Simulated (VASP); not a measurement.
# Sn (I4_1/amd) in VASP: single point with r2SCAN

Aim: the single point of Sn with r2SCAN.

Everything below comes from runs of VASP 6.6.1. Logs are shortened: lines on timing, memory, paths and dates and some standing lists are left out, and cuts for length are marked.

### Step 1. The cell of the first run

The structure is tetragonal, space group I4_1/amd (No. 141). Conventional cell: a = 5.888 Å, b = 5.888 Å, c = 3.182 Å, α = 90.00°, β = 90.00°, γ = 90.00°. Within 4.0 Å of Sn (site symmetry -4m2) lie 10 Sn at 3.05 to 3.79 Å.

### Step 2. Single point, r2SCAN (27.58 Å³/atom)

POSCAR

```
Sn
1.0
   -2.9439576354      2.9439576354      1.5909985497
    2.9439576354     -2.9439576354      1.5909985497
    2.9439576354      2.9439576354     -1.5909985497
Sn
2
Direct
    0.0000000000      0.0000000000      0.0000000000
    0.7500000000      0.2500000000      0.5000000000
```

INCAR.step1

```
  PREC = Accurate
  ENCUT = 550
  ISMEAR = 0
  SIGMA = 0.05
  LREAL = F
  LASPH = T
  NELM = 120
  NBANDS = 21
  GGA = PE
  ALGO = Normal
  EDIFF = 1E-5
  LWAVE = T
  LCHARG = F
  GGA_COMPAT = F
```

INCAR.step2

```
  PREC = Accurate
  ENCUT = 550
  EDIFF = 1E-6
  ISMEAR = 0
  SIGMA = 0.05
  LREAL = F
  LASPH = T
  NELM = 120
  ALGO = Normal
  ISIF = 2
  LWAVE = F
  LCHARG = T
  METAGGA = R2SCAN
  LMIXTAU = T
  LELF = T
  LVHAR = T
  NBANDS = 21
  ISTART = 1
  GGA_COMPAT = F
```

KPOINTS

```
regular mesh
0
Gamma
  16 16 16
```

Potentials or basis: VASP PAW PBE potentials, release 64 (Sn_d).

Launch:

```bash
> cat potpaw_PBE.64/Sn_d/POTCAR > POTCAR
> cp INCAR.step1 INCAR
> mpirun -np 1 vasp_std > vasp.out
> cp INCAR.step2 INCAR
> mpirun -np 1 vasp_std > vasp.out
```

OUTCAR:

```text
PREC = Accurate
   ENCUT = 550
   EDIFF = 1E-6
   ISMEAR = 0
   LREAL = F
   LASPH = T
   NELM = 120
   ISIF = 2
   METAGGA = R2SCAN
   ISTART = 1

 ion  position               nearest neighbor table
   1  0.000  0.000  0.000-   2 3.05   2 3.05   2 3.05   2 3.05
   2  0.750  0.250  0.500-   1 3.05   1 3.05   1 3.05   1 3.05

  LATTYP: Found a body centered tetragonal cell.
 ALAT       =     5.8879152708
 C/A-ratio  =     0.5404284799

  Lattice vectors:

 A1 = (  -2.9439576354,   2.9439576354,   1.5909985497)
 A2 = (   2.9439576354,  -2.9439576354,   1.5909985497)
 A3 = (   2.9439576354,   2.9439576354,  -1.5909985497)

Analysis of symmetry for initial positions (statically):
=====================================================================
 Subroutine PRICEL returns:
 Original cell was already a primitive cell.

 Routine SETGRP: Setting up the symmetry group for a
 body centered tetragonal supercell.

 Subroutine GETGRP returns: Found 16 space group operations
 (whereof  8 operations were pure point group operations)
 out of a pool of 16 trial point group operations.

The static configuration has the point symmetry D_2d.
 The point group associated with its full space group is D_4h.

Analysis of symmetry for dynamics (positions and initial velocities):
=====================================================================
 Subroutine PRICEL returns:
 Original cell was already a primitive cell.

 Routine SETGRP: Setting up the symmetry group for a
 body centered tetragonal supercell.

 Subroutine GETGRP returns: Found 16 space group operations
 (whereof  8 operations were pure point group operations)
 out of a pool of 16 trial point group operations.

The dynamic configuration has the point symmetry D_2d.
 The point group associated with its full space group is D_4h.

 Subroutine INISYM returns: Found 16 space group operations
 (whereof  8 operations are pure point group operations),
 and found     1 'primitive' translations

----------------------------------------------------------------------------------------

                                     Primitive cell

  volume of cell :      55.1560

  direct lattice vectors                    reciprocal lattice vectors
    -2.943957635  2.943957635  1.590998550     0.000000000  0.169839401  0.314268043
     2.943957635 -2.943957635  1.590998550     0.169839401  0.000000000  0.314268043
     2.943957635  2.943957635 -1.590998550     0.169839401  0.169839401  0.000000000

  length of vectors
[... 81 lines left out ...]
   NELM   =    120;   NELMIN=  2; NELMDL=  0     # of ELM steps
   EDIFF  = 0.1E-05   stopping-criterion for ELM
   LREAL  =      F    real-space projection
   EDIFFG = 0.1E-04   stopping-criterion for IOM
   NSW    =      0    number of steps for IOM
   IBRION =     -1    ionic relax: 0-MD 1-quasi-New 2-CG
   NFREE  =      0    steps in history (QN), initial steepest desc. (CG)
   ISIF   =      2    stress and relaxation
   ISYM   =      2    0-nonsym 1-usesym 2-fastsym
   POTIM  = 0.5000    time-step for ionic-motion
   TEBEG  =    0.0;   TEEND  =   0.0 temperature during run
   PSTRESS=    0.0 pullay stress
   NELECT =      28.0000    total number of electrons
   NUPDOWN=      -1.0000    fix difference up-down
   EMIN   =  10.00;   EMAX   =-10.00  energy-range for DOS
   EFERMI =   0.00;   METHOD = LEGACY
   ISMEAR =     0;   SIGMA  =   0.05  broadening in eV -4-tet -1-fermi 0-gaus
   EFERMI_NEDOS =   21; number of points for ismear=-14 and -15
   IALGO  =     38    algorithm
   IMIX   =      4    mixing-type and parameters
     AMIX     =   0.40;   BMIX     =  1.00
     AMIX_MAG =   1.60;   BMIX_MAG =  1.00
  volume/ion in A,a.u.               =      27.58       186.11
  Fermi-wavevector in a.u.,A,eV,Ry     =   1.305960  2.467907 23.205166  1.705532
  Thomas-Fermi vector in A             =   2.436794
   LORBIT       =      0    0 simple, 1 ext, 2 COOP (PROOUT), +10 PAW based schemes
   METAGGA = R2SCAN    functional components
   LHFCALC =     F    Hartree Fock is set to
   AEXX    =    0.0000 exact exchange contribution
   IVDW    =     0    specifies the selected vdW correction
   LEPSILON=     F    determine dielectric tensor
   LRPA    =     F    only Hartree local field effects (RPA)
 non-spin polarized calculation
 Gauss-broadening in eV      SIGMA  =   0.05
  energy-cutoff  :      550.00
  volume of cell :       55.16
 maximum number of plane-waves:      1650
 NGX is ok and might be reduce to    36

 number of electron      27.9999990 magnetization

 Free energy of the ion-electron system (eV)
  ---------------------------------------------------
  ext. energy  EPLUGINS =         0.00000000
  ---------------------------------------------------
  free energy    TOTEN  =       -49.24830458 eV

  energy without entropy =      -49.24682286  energy(sigma->0) =      -49.24756372

 E-fermi :   7.7286     XC(G=0): -11.0437

 val. band max:        7.7284947583   @ k =  -0.2500   0.1250   0.0000
 cond. band min:       7.7305751163   @ k =  -0.2500   0.3125   0.1875
 fundamental gap:      0.0020803579
 Fermi energy:         7.7285600748

 k-point     1 :       0.0000    0.0000    0.0000
  band No.  band energies     occupation
      1     -14.6162      2.00000
      2     -14.5384      2.00000
      3     -14.4840      2.00000
      4     -14.4820      2.00000
      5     -14.3157      2.00000
      6     -14.3157      2.00000
[... 565 lines left out ...]
     20      18.1122      0.00000
     21      18.5863      0.00000

 [... further k-points ...]

------------------------ aborting loop because EDIFF is reached ----------------------------------------

  FORCE on cell =-STRESS in cart. coord.  units (eV):
  Direction    XX          YY          ZZ          XY          YZ          ZX
  --------------------------------------------------------------------------------------
  -------------------------------------------------------------------------------------
  Total       -0.0133464     -0.0133464     -0.0003280      0.0000000      0.0000000      0.0000000
  in kB       -0.3876868     -0.3876868     -0.0095265      0.0000000      0.0000000      0.0000000
  external PRESSURE =      -0.2616334 kB  Pullay stress =       0.0000000 kB

 VOLUME and BASIS-vectors are now :
 -----------------------------------------------------------------------------
  energy-cutoff  :      550.00
  volume of cell :       55.16
      direct lattice vectors                 reciprocal lattice vectors
    -2.943957635  2.943957635  1.590998550     0.000000000  0.169839401  0.314268043
     2.943957635 -2.943957635  1.590998550     0.169839401  0.000000000  0.314268043
     2.943957635  2.943957635 -1.590998550     0.169839401  0.169839401  0.000000000

 POSITION                                       TOTAL-FORCE (eV/Angst)
 -----------------------------------------------------------------------------------
      0.00000      0.00000      0.00000        -0.000000      0.000000     -0.000000
      0.00000      2.94396      0.79550         0.000000     -0.000000      0.000000
 -----------------------------------------------------------------------------------
    total drift:                               -0.000000      0.000000     -0.000000

  FREE ENERGIE OF THE ION-ELECTRON SYSTEM (eV)
  ---------------------------------------------------
  free  energy   TOTEN  =       -49.2483045768 eV

  energy  without entropy=      -49.2468228607  energy(sigma->0) =      -49.24756372
```

OSZICAR.step1:

```text
N       E                     dE             d eps       ncg     rms          rms(c)
DAV:   1     0.226834486658E+03    0.22683E+03   -0.14858E+04 14865   0.215E+03
DAV:   2     0.160151755449E+02   -0.21082E+03   -0.20650E+03 14718   0.466E+02
DAV:   3    -0.686698680724E+01   -0.22882E+02   -0.22682E+02 16916   0.137E+02
DAV:   4    -0.759555041910E+01   -0.72856E+00   -0.72799E+00 16676   0.269E+01
DAV:   5    -0.762510074980E+01   -0.29550E-01   -0.29549E-01 20664   0.512E+00    0.231E+00
DAV:   6    -0.761007153629E+01    0.15029E-01   -0.31843E-02 19933   0.247E+00    0.129E+00
DAV:   7    -0.760658150639E+01    0.34900E-02   -0.18083E-02 19915   0.189E+00    0.165E-01
DAV:   8    -0.760654336693E+01    0.38139E-04   -0.19760E-03 18009   0.582E-01    0.391E-02
DAV:   9    -0.760654894342E+01   -0.55765E-05   -0.60288E-05 18662   0.702E-02
   1 F= -.76065489E+01 E0= -.76059624E+01  d E =-.117299E-02
```

It took 55 min on 1 thread of Oxide Virtual Turin-like, shared host; peak memory 0.44 GiB.

Results:

| Item | Value |
| --- | --- |
| Free energy | -49.2483 eV |
| Pressure | 0.0 GPa |
| Band gap on the k mesh | zero (bands 14 and 15 overlap by 4.39 eV) |

Levels at points of the mesh, in eV from the Fermi level:
```
           k point  band 12  band 13  band 14  band 15  band 16  band 17
(0.00, 0.00, 0.00)    -3.80    -2.16    -2.16     3.34     6.39     6.39
(0.50, 0.00, 0.00)    -5.56    -2.36    -1.88    -1.22     2.53     2.97
(0.50, 0.50, 0.00)    -9.25     0.50     0.50     1.69     1.69     6.46
(0.50, 0.50, 0.50)    -7.88    -4.96    -4.96     5.43     5.43     9.66
```

Caveat: the PAW data sets were made with another functional, which shifts forces and pressure a little; spin-orbit coupling is left out, which moves the levels of the heavy elements.
